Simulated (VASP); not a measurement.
# WSeS in VASP: single point with r2SCAN

Aim: the single point of WSeS with r2SCAN.

All numbers are computed with VASP 6.6.1; they aren't measurements. Logs are shortened: lines on timing, memory, paths and dates and some standing lists are left out, and cuts for length are marked.

## 1. The cell of the first run

The cell holds a slab with vacuum, 3 atoms: a = 3.248 Å, b = 3.248 Å, c = 24.800 Å, α = 90.00°, β = 90.00°, γ = 120.00°.

## 2. Single point, r2SCAN

File POSCAR:

```
WSeS
1.0
    3.2480691460      0.0000000000      0.0000000000
   -1.6240345730      2.8129103937      0.0000000000
    0.0000000000      0.0000000000     24.8000000000
S W Se
1 1 1
Direct
    0.0000000000      0.0000000000      0.5728229668
    0.3333333333      0.6666666667      0.6343503916
    0.0000000000      0.0000000000      0.7026491347
```

File INCAR.step1:

```
SYSTEM = WSeS
PREC = Accurate
ENCUT = 440
ISMEAR = 0
SIGMA = 0.04
LREAL = .False.
LASPH = .True.
NELM = 120
LDIPOL = .True.
IDIPOL = 3
DIPOL = 0.5 0.5 0.637
NBANDS = 20
GGA = PE
ALGO = Normal
EDIFF = 1E-5
LWAVE = .True.
LCHARG = .False.
GGA_COMPAT = .False.
NELMDL = -8
```

File INCAR.step2:

```
SYSTEM = WSeS
PREC = Accurate
ENCUT = 440
EDIFF = 1E-6
ISMEAR = 0
SIGMA = 0.04
LREAL = .False.
LASPH = .True.
NELM = 120
ALGO = Normal
ISIF = 2
LWAVE = .False.
LCHARG = .False.
LDIPOL = .True.
IDIPOL = 3
DIPOL = 0.5 0.5 0.637
METAGGA = R2SCAN
LMIXTAU = .True.
NBANDS = 20
ISTART = 1
GGA_COMPAT = .False.
```

File KPOINTS:

```
Automatic mesh
0
Gamma
  12 12 1
  0 0 0
```

Potentials or basis: VASP PAW PBE potentials, release 64 (S, W_sv, Se).

The run is started by

```sh
$ cat potpaw_PBE.64/S/POTCAR potpaw_PBE.64/W_sv/POTCAR potpaw_PBE.64/Se/POTCAR > POTCAR
$ cp INCAR.step1 INCAR
$ mpirun -np 1 vasp_std > vasp.out
$ cp INCAR.step2 INCAR
$ mpirun -np 1 vasp_std > vasp.out
```

OUTCAR:

```text
SYSTEM = WSeS
   PREC = Accurate
   ENCUT = 440
   EDIFF = 1E-6
   ISMEAR = 0
   LREAL = .False.
   LASPH = .True.
   NELM = 120
   ISIF = 2
   METAGGA = R2SCAN
   ISTART = 1

 ion  position               nearest neighbor table
   1  0.000  0.000  0.573-   2 2.42   2 2.42   2 2.42
   2  0.333  0.667  0.634-   1 2.42   1 2.42   1 2.42   3 2.53   3 2.53   3 2.53
   3  0.000  0.000  0.703-   2 2.53   2 2.53   2 2.53

  LATTYP: Found a hexagonal cell.
 ALAT       =     3.2480691460
 C/A-ratio  =     7.6353054339

  Lattice vectors:

 A1 = (   3.2480691460,   0.0000000000,   0.0000000000)
 A2 = (  -1.6240345730,   2.8129103937,   0.0000000000)
 A3 = (   0.0000000000,   0.0000000000,  24.8000000000)

Analysis of symmetry for initial positions (statically):
=====================================================================
 Subroutine PRICEL returns:
 Original cell was already a primitive cell.

 Routine SETGRP: Setting up the symmetry group for a
 hexagonal supercell.

 Subroutine GETGRP returns: Found  6 space group operations
 (whereof  6 operations were pure point group operations)
 out of a pool of 24 trial point group operations.

The static configuration has the point symmetry C_3v.

Analysis of symmetry for dynamics (positions and initial velocities):
=====================================================================
 Subroutine PRICEL returns:
 Original cell was already a primitive cell.

 Routine SETGRP: Setting up the symmetry group for a
 hexagonal supercell.

 Subroutine GETGRP returns: Found  6 space group operations
 (whereof  6 operations were pure point group operations)
 out of a pool of 24 trial point group operations.

The dynamic configuration has the point symmetry C_3v.

 Subroutine INISYM returns: Found  6 space group operations
 (whereof  6 operations are pure point group operations),
 and found     1 'primitive' translations

----------------------------------------------------------------------------------------

                                     Primitive cell

  volume of cell :     226.5859

  direct lattice vectors                    reciprocal lattice vectors
     3.248069146  0.000000000  0.000000000     0.307875219  0.177751841  0.000000000
    -1.624034573  2.812910394  0.000000000     0.000000000  0.355503681  0.000000000
     0.000000000  0.000000000 24.800000000     0.000000000  0.000000000  0.040322581

  length of vectors
     3.248069146  3.248069146 24.800000000     0.355503681  0.355503681  0.040322581

  position of ions in fractional coordinates (direct lattice)
     0.000000000  0.000000000  0.572822967
     0.333333333  0.666666667  0.634350392
     0.000000000  0.000000000  0.702649135

  ion indices of the primitive-cell ions
   primitive index   ion index
                 1           1
                 2           2
                 3           3

----------------------------------------------------------------------------------------

 KPOINTS: Automatic mesh

Automatic generation of k-mesh.
 Grid dimensions read from file:
 generate k-points for:   12   12    1

 Generating k-lattice:

  Cartesian coordinates                     Fractional coordinates (reciprocal lattice)
     0.025656268  0.014812653  0.000000000     0.083333333  0.000000000  0.000000000
     0.000000000  0.029625307  0.000000000     0.000000000  0.083333333  0.000000000
     0.000000000  0.000000000  0.040322581     0.000000000  0.000000000  1.000000000

  Length of vectors
     0.029625307  0.029625307  0.040322581

  Shift w.r.t. Gamma in fractional coordinates (k-lattice)
     0.000000000  0.000000000  0.000000000

 Subroutine IBZKPT returns following result:
 ===========================================

 Found     19 irreducible k-points:

 Following reciprocal coordinates:
            Coordinates               Weight
  0.000000  0.000000  0.000000      1.000000
  0.083333  0.000000  0.000000      6.000000
  0.166667  0.000000  0.000000      6.000000
  0.250000  0.000000  0.000000      6.000000
  0.333333  0.000000  0.000000      6.000000
  0.416667  0.000000  0.000000      6.000000
[... 11 lines left out ...]
  0.333333  0.250000  0.000000     12.000000
  0.333333  0.333333  0.000000      2.000000
   k-points           NKPTS =     19   k-points in BZ     NKDIM =     19   number of bands    NBANDS=     20
   number of dos      NEDOS =    301   number of ions     NIONS =      3
   total plane-waves  NPLWV = 103680
   dimension x,y,z NGX =    24 NGY =   24 NGZ =  180
   dimension x,y,z NGXF=    48 NGYF=   48 NGZF=  360
   ions per type =               1   1   1
   NGX,Y,Z   is equivalent  to a cutoff of  12.28, 12.28, 12.07 a.u.
   NGXF,Y,Z  is equivalent  to a cutoff of  24.57, 24.57, 24.13 a.u.
 SYSTEM =  WSeS
   PREC   = accura    normal or accurate (medium, high low for compatibility)
   ISTART =      1    job   : 0-new  1-cont  2-samecut
   ICHARG =      0    charge: 1-file 2-atom 10-const
   ISPIN  =      1    spin polarized calculation?
   LNONCOLLINEAR =      F non collinear calculations
   LSORBIT =      F    spin-orbit coupling
   LASPH  =      T    aspherical Exc in radial PAW
   ENCUT  =  440.0 eV  32.34 Ry    5.69 a.u.   5.56  5.56 42.42*2*pi/ulx,y,z
   NELM   =    120;   NELMIN=  2; NELMDL=  0     # of ELM steps
   EDIFF  = 0.1E-05   stopping-criterion for ELM
   LREAL  =      F    real-space projection
   EDIFFG = 0.1E-04   stopping-criterion for IOM
   NSW    =      0    number of steps for IOM
   IBRION =     -1    ionic relax: 0-MD 1-quasi-New 2-CG
   NFREE  =      0    steps in history (QN), initial steepest desc. (CG)
   ISIF   =      2    stress and relaxation
   ISYM   =      2    0-nonsym 1-usesym 2-fastsym
   POTIM  = 0.5000    time-step for ionic-motion
   TEBEG  =    0.0;   TEEND  =   0.0 temperature during run
   PSTRESS=    0.0 pullay stress
   NELECT =      26.0000    total number of electrons
   NUPDOWN=      -1.0000    fix difference up-down
   EMIN   =  10.00;   EMAX   =-10.00  energy-range for DOS
   EFERMI =   0.00;   METHOD = LEGACY
   ISMEAR =     0;   SIGMA  =   0.04  broadening in eV -4-tet -1-fermi 0-gaus
   EFERMI_NEDOS =   21; number of points for ismear=-14 and -15
   IALGO  =     38    algorithm
   IMIX   =      4    mixing-type and parameters
     AMIX     =   0.40;   BMIX     =  1.00
     AMIX_MAG =   1.60;   BMIX_MAG =  1.00
  volume/ion in A,a.u.               =      75.53       509.69
  Fermi-wavevector in a.u.,A,eV,Ry     =   0.795527  1.503328  8.610630  0.632863
  Thomas-Fermi vector in A             =   1.901872
   LORBIT       =      0    0 simple, 1 ext, 2 COOP (PROOUT), +10 PAW based schemes
   METAGGA = R2SCAN    functional components
   LHFCALC =     F    Hartree Fock is set to
   AEXX    =    0.0000 exact exchange contribution
   IVDW    =     0    specifies the selected vdW correction
   LEPSILON=     F    determine dielectric tensor
   LRPA    =     F    only Hartree local field effects (RPA)
 non-spin polarized calculation
 Gauss-broadening in eV      SIGMA  =   0.04
  energy-cutoff  :      440.00
  volume of cell :      226.59
 maximum number of plane-waves:      4815
 NGX is ok and might be reduce to    24
   NGX = 11   NGY = 11   NGZ = 85

 number of electron      26.0000002 magnetization

 dipolmoment           0.000000      0.000000     -0.034807 electrons x Angstroem

 Free energy of the ion-electron system (eV)
  ---------------------------------------------------
  ext. energy  EPLUGINS =         0.00000000
  ---------------------------------------------------
  free energy    TOTEN  =       -75.86179323 eV

  energy without entropy =      -75.86179323  energy(sigma->0) =      -75.86179323

 E-fermi :  -2.3549     XC(G=0):  -3.1927

 val. band max:       -2.6692988093   @ k =   0.3333   0.3333   0.0000
 cond. band min:      -0.8769128100   @ k =   0.3333   0.3333   0.0000
 fundamental gap:      1.7923859993
 Fermi energy:        -2.3548714803

 k-point     1 :       0.0000    0.0000    0.0000
  band No.  band energies     occupation
      1     -78.6255      2.00000
      2     -42.2093      2.00000
      3     -42.0801      2.00000
      4     -42.0801      2.00000
      5     -18.1191      2.00000
      6     -16.5241      2.00000
[... 12 lines left out ...]
     19       2.9502      0.00000
     20       3.2089      0.00000

 k-point     2 :       0.0833    0.0000    0.0000
  band No.  band energies     occupation
      1     -78.6246      2.00000
      2     -42.2056      2.00000
      3     -42.0997      2.00000
      4     -42.0847      2.00000
      5     -18.0063      2.00000
      6     -16.4760      2.00000
[... 12 lines left out ...]
     19       3.2042      0.00000
     20       3.3794      0.00000

 k-point     3 :       0.1667    0.0000    0.0000
  band No.  band energies     occupation
      1     -78.6220      2.00000
      2     -42.1956      2.00000
      3     -42.1530      2.00000
      4     -42.0971      2.00000
      5     -17.6837      2.00000
      6     -16.3396      2.00000
[... 12 lines left out ...]
     19       3.6564      0.00000
     20       3.8205      0.00000

 k-point     4 :       0.2500    0.0000    0.0000
  band No.  band energies     occupation
      1     -78.6184      2.00000
      2     -42.2250      2.00000
      3     -42.1817      2.00000
      4     -42.1141      2.00000
      5     -17.2007      2.00000
      6     -16.1397      2.00000
[... 314 lines left out ...]
 k-point    18 :       0.3333    0.2500    0.0000
  band No.  band energies     occupation
      1     -78.6100      2.00000
      2     -42.3172      2.00000
      3     -42.2308      2.00000
      4     -42.1490      2.00000
      5     -15.7631      2.00000
      6     -15.5568      2.00000
[... 12 lines left out ...]
     19       5.2001      0.00000
     20       6.7842      0.00000

 k-point    19 :       0.3333    0.3333    0.0000
  band No.  band energies     occupation
      1     -78.6095      2.00000
      2     -42.2947      2.00000
      3     -42.2652      2.00000
      4     -42.1471      2.00000
      5     -15.6688      2.00000
      6     -15.5144      2.00000
[... 12 lines left out ...]
     19       4.4773      0.00000
     20       7.1120      0.00000

------------------------ aborting loop because EDIFF is reached ----------------------------------------

 vacuum level on the upper side and lower side of the slab       (xc-potential included)        -0.314         0.358

  FORCE on cell =-STRESS in cart. coord.  units (eV):
  Direction    XX          YY          ZZ          XY          YZ          ZX
  --------------------------------------------------------------------------------------
  -------------------------------------------------------------------------------------
  Total        0.0354749      0.0354749      0.0754886      0.0000000      0.0000000      0.0000000
  in kB        0.2508409      0.2508409      0.5337760      0.0000000      0.0000000      0.0000000
  external PRESSURE =       0.3451526 kB  Pullay stress =       0.0000000 kB

 VOLUME and BASIS-vectors are now :
 -----------------------------------------------------------------------------
  energy-cutoff  :      440.00
  volume of cell :      226.59
      direct lattice vectors                 reciprocal lattice vectors
     3.248069146  0.000000000  0.000000000     0.307875219  0.177751841  0.000000000
    -1.624034573  2.812910394  0.000000000     0.000000000  0.355503681  0.000000000
     0.000000000  0.000000000 24.800000000     0.000000000  0.000000000  0.040322581

 POSITION                                       TOTAL-FORCE (eV/Angst)
 -----------------------------------------------------------------------------------
      0.00000      0.00000     14.20601         0.000000      0.000000     -0.009267
     -0.00000      1.87527     15.73189        -0.000000      0.000000     -0.040962
      0.00000      0.00000     17.42570         0.000000      0.000000      0.050230
 -----------------------------------------------------------------------------------
    total drift:                                0.000001      0.000001     -0.000266

  FREE ENERGIE OF THE ION-ELECTRON SYSTEM (eV)
  ---------------------------------------------------
  free  energy   TOTEN  =       -75.8617932256 eV

  energy  without entropy=      -75.8617932256  energy(sigma->0) =      -75.86179323

 vacuum level on the upper side and lower side of the slab         2.658         3.346
```

Wall time 6.1 min (1 thread of Intel Xeon (Emerald Rapids), shared host); peak memory 0.4 GiB.

What came out:

```
Free energy            : -75.8618 eV
Largest force          : 0.050 eV/Å
Band gap on the k mesh : 1.79 eV
```

Forces in eV/Å, atoms in the order of the input:
```
S    0.000  0.000 -0.009
W    0.000  0.000 -0.041
Se   0.000  0.000  0.050
```

Caveat: the PAW data sets were made with another functional, which shifts forces and pressure a little; spin-orbit coupling is left out, which moves the levels of the heavy elements.
